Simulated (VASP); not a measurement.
# GaAs (F-43m) in VASP: notebook, part 2 of 2

VASP 6.6.1.

**3. Single point, r2SCAN (23.42 Å³/atom)**

This run uses another cell than the first one, of 23.42 Å³/atom.

POSCAR reads:

```
GaAs
1.0
    0.0000000000      2.8612570836      2.8612570836
    2.8612570836      0.0000000000      2.8612570836
    2.8612570836      2.8612570836      0.0000000000
Ga As
1 1
Direct
    0.0000000000      0.0000000000      0.0000000000
    0.2500000000      0.2500000000      0.2500000000
```

INCAR.step1 reads:

```
  PREC = Accurate
  ENCUT = 550
  ISMEAR = 0
  SIGMA = 0.02
  LREAL = F
  LASPH = T
  NELM = 120
  NBANDS = 16
  GGA = PE
  ALGO = Normal
  EDIFF = 1E-5
  LWAVE = T
  LCHARG = F
  GGA_COMPAT = F
```

INCAR.step2 reads:

```
  PREC = Accurate
  ENCUT = 550
  EDIFF = 1E-6
  ISMEAR = 0
  SIGMA = 0.02
  LREAL = F
  LASPH = T
  NELM = 120
  ALGO = Normal
  ISIF = 2
  LWAVE = F
  LCHARG = F
  METAGGA = R2SCAN
  LMIXTAU = T
  NBANDS = 16
  ISTART = 1
  GGA_COMPAT = F
```

KPOINTS reads:

```
Automatic mesh
0
Gamma
  8 8 8
```

Potentials or basis: VASP PAW PBE potentials, release 64 (Ga_d, As).

The run is started by

```sh
cat potpaw_PBE.64/Ga_d/POTCAR potpaw_PBE.64/As/POTCAR > POTCAR
cp INCAR.step1 INCAR
mpirun -np 1 vasp_std > vasp.out
cp INCAR.step2 INCAR
mpirun -np 1 vasp_std > vasp.out
```

OUTCAR:

```text
PREC = Accurate
   ENCUT = 550
   EDIFF = 1E-6
   ISMEAR = 0
   LREAL = F
   LASPH = T
   NELM = 120
   ISIF = 2
   METAGGA = R2SCAN
   ISTART = 1

 ion  position               nearest neighbor table
   1  0.000  0.000  0.000-   2 2.48   2 2.48   2 2.48   2 2.48
   2  0.250  0.250  0.250-   1 2.48   1 2.48   1 2.48   1 2.48

  LATTYP: Found a face centered cubic cell.
 ALAT       =     5.7225141672

  Lattice vectors:

 A1 = (   0.0000000000,   2.8612570836,   2.8612570836)
 A2 = (   2.8612570836,   0.0000000000,   2.8612570836)
 A3 = (   2.8612570836,   2.8612570836,   0.0000000000)

Analysis of symmetry for initial positions (statically):
=====================================================================
 Subroutine PRICEL returns:
 Original cell was already a primitive cell.

 Routine SETGRP: Setting up the symmetry group for a
 face centered cubic supercell.

 Subroutine GETGRP returns: Found 24 space group operations
 (whereof 24 operations were pure point group operations)
 out of a pool of 48 trial point group operations.

The static configuration has the point symmetry T_d .

Analysis of symmetry for dynamics (positions and initial velocities):
=====================================================================
 Subroutine PRICEL returns:
 Original cell was already a primitive cell.

 Routine SETGRP: Setting up the symmetry group for a
 face centered cubic supercell.

 Subroutine GETGRP returns: Found 24 space group operations
 (whereof 24 operations were pure point group operations)
 out of a pool of 48 trial point group operations.

The dynamic configuration has the point symmetry T_d .

 Subroutine INISYM returns: Found 24 space group operations
 (whereof 24 operations are pure point group operations),
 and found     1 'primitive' translations

----------------------------------------------------------------------------------------

                                     Primitive cell

  volume of cell :      46.8490

  direct lattice vectors                    reciprocal lattice vectors
     0.000000000  2.861257084  2.861257084    -0.174748366  0.174748366  0.174748366
     2.861257084  0.000000000  2.861257084     0.174748366 -0.174748366  0.174748366
     2.861257084  2.861257084  0.000000000     0.174748366  0.174748366 -0.174748366

  length of vectors
     4.046428573  4.046428573  4.046428573     0.302673048  0.302673048  0.302673048

  position of ions in fractional coordinates (direct lattice)
     0.000000000  0.000000000  0.000000000
     0.250000000  0.250000000  0.250000000

  ion indices of the primitive-cell ions
   primitive index   ion index
                 1           1
                 2           2

----------------------------------------------------------------------------------------

 KPOINTS: Automatic mesh

Automatic generation of k-mesh.
 Grid dimensions read from file:
 generate k-points for:    8    8    8

 Generating k-lattice:

  Cartesian coordinates                     Fractional coordinates (reciprocal lattice)
    -0.021843546  0.021843546  0.021843546     0.125000000  0.000000000  0.000000000
     0.021843546 -0.021843546  0.021843546     0.000000000  0.125000000  0.000000000
     0.021843546  0.021843546 -0.021843546     0.000000000  0.000000000  0.125000000

  Length of vectors
     0.037834131  0.037834131  0.037834131

  Shift w.r.t. Gamma in fractional coordinates (k-lattice)
     0.000000000  0.000000000  0.000000000

 Subroutine IBZKPT returns following result:
 ===========================================

 Found     29 irreducible k-points:

 Following reciprocal coordinates:
            Coordinates               Weight
  0.000000  0.000000  0.000000      1.000000
  0.125000  0.000000  0.000000      8.000000
  0.250000  0.000000  0.000000      8.000000
  0.375000  0.000000  0.000000      8.000000
  0.500000  0.000000  0.000000      4.000000
  0.125000  0.125000  0.000000      6.000000
[... 16 lines left out ...]
  0.500000  0.250000  0.125000     48.000000
 -0.375000  0.250000  0.125000     24.000000
 [... further k-points ...]
   k-points           NKPTS =     29   k-points in BZ     NKDIM =     29   number of bands    NBANDS=     16
   number of dos      NEDOS =    301   number of ions     NIONS =      2
   total plane-waves  NPLWV =  32768
   dimension x,y,z NGX =    32 NGY =   32 NGZ =   32
   dimension x,y,z NGXF=    64 NGYF=   64 NGZF=   64
   ions per type =               1   1
   NGX,Y,Z   is equivalent  to a cutoff of  13.15, 13.15, 13.15 a.u.
   NGXF,Y,Z  is equivalent  to a cutoff of  26.29, 26.29, 26.29 a.u.
 SYSTEM =  unknown system
   PREC   = accura    normal or accurate (medium, high low for compatibility)
   ISTART =      1    job   : 0-new  1-cont  2-samecut
   ICHARG =      0    charge: 1-file 2-atom 10-const
   ISPIN  =      1    spin polarized calculation?
   LNONCOLLINEAR =      F non collinear calculations
   LSORBIT =      F    spin-orbit coupling
   LASPH  =      T    aspherical Exc in radial PAW
   ENCUT  =  550.0 eV  40.42 Ry    6.36 a.u.   7.74  7.74  7.74*2*pi/ulx,y,z
   NELM   =    120;   NELMIN=  2; NELMDL=  0     # of ELM steps
   EDIFF  = 0.1E-05   stopping-criterion for ELM
   LREAL  =      F    real-space projection
   EDIFFG = 0.1E-04   stopping-criterion for IOM
   NSW    =      0    number of steps for IOM
   IBRION =     -1    ionic relax: 0-MD 1-quasi-New 2-CG
   NFREE  =      0    steps in history (QN), initial steepest desc. (CG)
   ISIF   =      2    stress and relaxation
   ISYM   =      2    0-nonsym 1-usesym 2-fastsym
   POTIM  = 0.5000    time-step for ionic-motion
   TEBEG  =    0.0;   TEEND  =   0.0 temperature during run
   PSTRESS=    0.0 pullay stress
   NELECT =      18.0000    total number of electrons
   NUPDOWN=      -1.0000    fix difference up-down
   EMIN   =  10.00;   EMAX   =-10.00  energy-range for DOS
   EFERMI =   0.00;   METHOD = LEGACY
   ISMEAR =     0;   SIGMA  =   0.02  broadening in eV -4-tet -1-fermi 0-gaus
   EFERMI_NEDOS =   21; number of points for ismear=-14 and -15
   IALGO  =     38    algorithm
   IMIX   =      4    mixing-type and parameters
     AMIX     =   0.40;   BMIX     =  1.00
     AMIX_MAG =   1.60;   BMIX_MAG =  1.00
  volume/ion in A,a.u.               =      23.42       158.08
  Fermi-wavevector in a.u.,A,eV,Ry     =   1.190142  2.249042 19.271809  1.416438
  Thomas-Fermi vector in A             =   2.326233
   LORBIT       =      0    0 simple, 1 ext, 2 COOP (PROOUT), +10 PAW based schemes
   METAGGA = R2SCAN    functional components
   LHFCALC =     F    Hartree Fock is set to
   AEXX    =    0.0000 exact exchange contribution
   IVDW    =     0    specifies the selected vdW correction
   LEPSILON=     F    determine dielectric tensor
   LRPA    =     F    only Hartree local field effects (RPA)
 non-spin polarized calculation
 Gauss-broadening in eV      SIGMA  =   0.02
  energy-cutoff  :      550.00
  volume of cell :       46.85
 maximum number of plane-waves:      1387
   NGX = 15   NGY = 15   NGZ = 15

 number of electron      18.0000002 magnetization

 Free energy of the ion-electron system (eV)
  ---------------------------------------------------
  ext. energy  EPLUGINS =         0.00000000
  ---------------------------------------------------
  free energy    TOTEN  =       -27.04515132 eV

  energy without entropy =      -27.04515132  energy(sigma->0) =      -27.04515132

 E-fermi :   3.5194     XC(G=0): -10.0820

 val. band max:        3.3433839810   @ k =   0.0000   0.0000   0.0000
 cond. band min:       4.0504720147   @ k =   0.0000   0.0000   0.0000
 fundamental gap:      0.7070880337
 Fermi energy:         3.5193655855

 k-point     1 :       0.0000    0.0000    0.0000
  band No.  band energies     occupation
      1     -11.8346      2.00000
      2     -11.8346      2.00000
      3     -11.8346      2.00000
      4     -11.7543      2.00000
      5     -11.7543      2.00000
      6      -9.6041      2.00000
[... 8 lines left out ...]
     15      13.8876      0.00000
     16      13.8876      0.00000
[... 419 lines left out ...]
 k-point    24 :      -0.3750    0.2500    0.1250
  band No.  band energies     occupation
      1     -11.9194      2.00000
      2     -11.8101      2.00000
      3     -11.8036      2.00000
      4     -11.7582      2.00000
      5     -11.7509      2.00000
      6      -7.5289      2.00000
[... 8 lines left out ...]
     15      15.5113      0.00000
     16      16.0095      0.00000

 [... further k-points ...]

------------------------ aborting loop because EDIFF is reached ----------------------------------------

  FORCE on cell =-STRESS in cart. coord.  units (eV):
  Direction    XX          YY          ZZ          XY          YZ          ZX
  --------------------------------------------------------------------------------------
  -------------------------------------------------------------------------------------
  Total       -0.5623690     -0.5623690     -0.5623690      0.0000000      0.0000000     -0.0000000
  in kB      -19.2323025    -19.2323025    -19.2323025      0.0000000      0.0000000     -0.0000000
  external PRESSURE =     -19.2323025 kB  Pullay stress =       0.0000000 kB

 VOLUME and BASIS-vectors are now :
 -----------------------------------------------------------------------------
  energy-cutoff  :      550.00
  volume of cell :       46.85
      direct lattice vectors                 reciprocal lattice vectors
     0.000000000  2.861257084  2.861257084    -0.174748366  0.174748366  0.174748366
     2.861257084  0.000000000  2.861257084     0.174748366 -0.174748366  0.174748366
     2.861257084  2.861257084  0.000000000     0.174748366  0.174748366 -0.174748366

 POSITION                                       TOTAL-FORCE (eV/Angst)
 -----------------------------------------------------------------------------------
      0.00000      0.00000      0.00000        -0.000000     -0.000000     -0.000000
      1.43063      1.43063      1.43063         0.000000      0.000000      0.000000
 -----------------------------------------------------------------------------------
    total drift:                               -0.000000     -0.000000     -0.000000

  FREE ENERGIE OF THE ION-ELECTRON SYSTEM (eV)
  ---------------------------------------------------
  free  energy   TOTEN  =       -27.0451513198 eV

  energy  without entropy=      -27.0451513198  energy(sigma->0) =      -27.04515132
```

OUTCAR.step1:

```text
PREC = Accurate
   ENCUT = 550
   ISMEAR = 0
   LREAL = F
   LASPH = T
[... 676 lines left out ...]
 -----------------------------------------------------------------------------------
      0.00000      0.00000      0.00000         0.000000      0.000000      0.000000
      1.43063      1.43063      1.43063        -0.000000     -0.000000     -0.000000
 -----------------------------------------------------------------------------------
    total drift:                                0.000000      0.000000      0.000001

  FREE ENERGIE OF THE ION-ELECTRON SYSTEM (eV)
  ---------------------------------------------------
  free  energy   TOTEN  =        -8.2693453325 eV

  energy  without entropy=       -8.2693453325  energy(sigma->0) =       -8.26934533
```

OSZICAR.step1:

```text
N       E                     dE             d eps       ncg     rms          rms(c)
DAV:   1     0.815036755102E+02    0.81504E+02   -0.93905E+03   960   0.157E+03
DAV:   2    -0.191128281899E+01   -0.83415E+02   -0.79456E+02  1104   0.301E+02
DAV:   3    -0.832115900268E+01   -0.64099E+01   -0.63940E+01  1112   0.646E+01
DAV:   4    -0.842119985303E+01   -0.10004E+00   -0.10003E+00  1176   0.921E+00
DAV:   5    -0.842261237517E+01   -0.14125E-02   -0.14125E-02  1136   0.980E-01    0.279E+00
DAV:   6    -0.828559127500E+01    0.13702E+00   -0.21099E-01  1400   0.765E+00    0.168E+00
DAV:   7    -0.826793555494E+01    0.17656E-01   -0.59289E-02  1160   0.171E+00    0.557E-01
DAV:   8    -0.826882088646E+01   -0.88533E-03   -0.99472E-03  1048   0.112E+00    0.979E-02
DAV:   9    -0.826922463278E+01   -0.40375E-03   -0.93668E-04  1176   0.371E-01    0.521E-02
DAV:  10    -0.826929191276E+01   -0.67280E-04   -0.69197E-05  1200   0.796E-02    0.283E-02
DAV:  11    -0.826934503303E+01   -0.53120E-04   -0.75723E-05  1056   0.642E-02    0.351E-03
DAV:  12    -0.826934533249E+01   -0.29946E-06   -0.11253E-06   864   0.146E-02
   1 F= -.82693453E+01 E0= -.82693453E+01  d E =-.225714E-11
```

It took 86 s on 1 thread of Intel Xeon 8481C, shared host; peak memory 0.19 GiB.

Results:

* Free energy: -27.0452 eV
* Pressure: -1.9 GPa
* Band gap on the k mesh: 0.71 eV

Caveat: semilocal functionals underestimate gaps, and a narrow one can read as zero; the PAW data sets were made with another functional, which shifts forces and pressure a little. r2SCAN opens gaps a little over a GGA but as a rule still falls short of measured ones.

**4. Relaxation of cell and atoms, r2SCAN**

This run uses another cell than the first one, of 22.59 Å³/atom.

POSCAR reads:

```
GaAs
1.0
    0.0000000000      2.8268500000      2.8268500000
    2.8268500000      0.0000000000      2.8268500000
    2.8268500000      2.8268500000      0.0000000000
Ga As
1 1
Direct
    0.0000000000      0.0000000000      0.0000000000
    0.2500000000      0.2500000000      0.2500000000
```

INCAR.step1 reads:

```
SYSTEM = GaAs
PREC = Accurate
ENCUT = 550
ISMEAR = 0
SIGMA = 0.02
LREAL = .False.
LASPH = .True.
NELM = 120
GGA = PE
ALGO = Normal
EDIFF = 1E-5
LWAVE = .True.
LCHARG = .False.
GGA_COMPAT = .False.
IBRION = 2
ISIF = 3
EDIFFG = -0.005
NELMIN = 4
NSW = 100
```

INCAR.step2 reads:

```
SYSTEM = GaAs
PREC = Accurate
ENCUT = 550
EDIFF = 1E-7
ISMEAR = 0
SIGMA = 0.02
LREAL = .False.
LASPH = .True.
NELM = 120
ALGO = Normal
ISIF = 3
LWAVE = .False.
LCHARG = .False.
METAGGA = R2SCAN
LMIXTAU = .True.
IBRION = 2
NSW = 100
EDIFFG = -0.002
ISTART = 1
GGA_COMPAT = .False.
NELMIN = 4
```

KPOINTS reads:

```
Automatic mesh
0
Gamma
  8 8 8
  0 0 0
```

The run is started by

```sh
cat potpaw_PBE.64/Ga_d/POTCAR potpaw_PBE.64/As/POTCAR > POTCAR
cp INCAR.step1 INCAR
mpirun -np 1 vasp_std > vasp.out
cp INCAR.step2 INCAR
mpirun -np 1 vasp_std > vasp.out
```

Wall time 8 min (1 thread of Intel Xeon 8481C, shared host); peak memory 0.2 GiB.

Results (log left out):

```
Free energy                           : -27.0532 eV
Relaxed volume                        : 22.77 Å³/atom
Relaxed cell                          : a = 4.009 Å, b = 4.009 Å, c = 4.009 Å, α = 60.00°, β = 60.00°, γ = 60.00°
Space group after relaxing (to 0.1 Å) : F-43m (No. 216)
Energy gained by relaxing             : 0.3 meV/atom
Ionic steps                           : 4
Pressure after relaxing               : 0.0 GPa
Band gap on the k mesh                : 0.93 eV
```

Step by step:
```tsv
step	energy change (eV)	largest force (eV/Å)	pressure (GPa)	volume (Å³)
1	0.0000	0.0000	0.60	45.18
2	-0.0004	0.0000	-0.28	45.73
3	-0.0006	0.0000	0.04	45.53
4	-0.0006	0.0000	-0.01	45.55
```

Final structure:
```
Ga As
1.0
     0.00000    2.83454    2.83454
     2.83454    0.00000    2.83454
     2.83454    2.83454    0.00000
Ga As
1 1
Direct
  0.00000 0.00000 0.00000
  0.25000 0.25000 0.25000
```

Levels at points of the mesh, in eV from the valence-band top:
| k point | band 5 | band 6 | band 7 | band 8 | band 9 | band 10 | band 11 | band 12 | band 13 |
| --- | --- | --- | --- | --- | --- | --- | --- | --- | --- |
| (0.00, 0.00, 0.00) | -15.14 | -13.15 | 0.00 | 0.00 | 0.00 | 0.93 | 4.04 | 4.04 | 4.04 |
| (0.50, 0.00, 0.00) | -15.13 | -11.32 | -6.77 | -1.17 | -1.17 | 1.34 | 4.98 | 4.98 | 8.28 |
| (0.50, 0.50, 0.00) | -15.12 | -10.56 | -6.96 | -2.75 | -2.75 | 1.77 | 1.95 | 10.79 | 10.79 |

Caveat: the PAW data sets were made with another functional, which shifts forces and pressure a little.

**5. Overview**

| task | cell | gap on the mesh (eV) | pressure (GPa) |
| --- | --- | --- | --- |
| single point | a = 3.925 Å, angles 60.0°, 2 atoms | 1.45 | 5.3 |
| single point | a = 4.046 Å, angles 60.0°, 2 atoms | 0.71 | -1.9 |
| relaxation of cell and atoms | relaxed from a = 3.998 Å, angles 60.0°, 2 atoms | 0.93 | 0.0 |

Alike in all rows: level r2SCAN; potentials or basis VASP PAW PBE potentials, release 64 (Ga_d, As); no spin polarisation; k mesh 8 × 8 × 8; cutoff (eV) 550; smearing gaussian 0.02 eV.

Caveats: the PAW data sets were made with another functional, which shifts forces and pressure a little; the cell stands under pressure (at least some runs); semilocal functionals underestimate gaps, and a narrow one can read as zero (at least some runs).

Absolute energies hang on the potentials; compare differences alone.
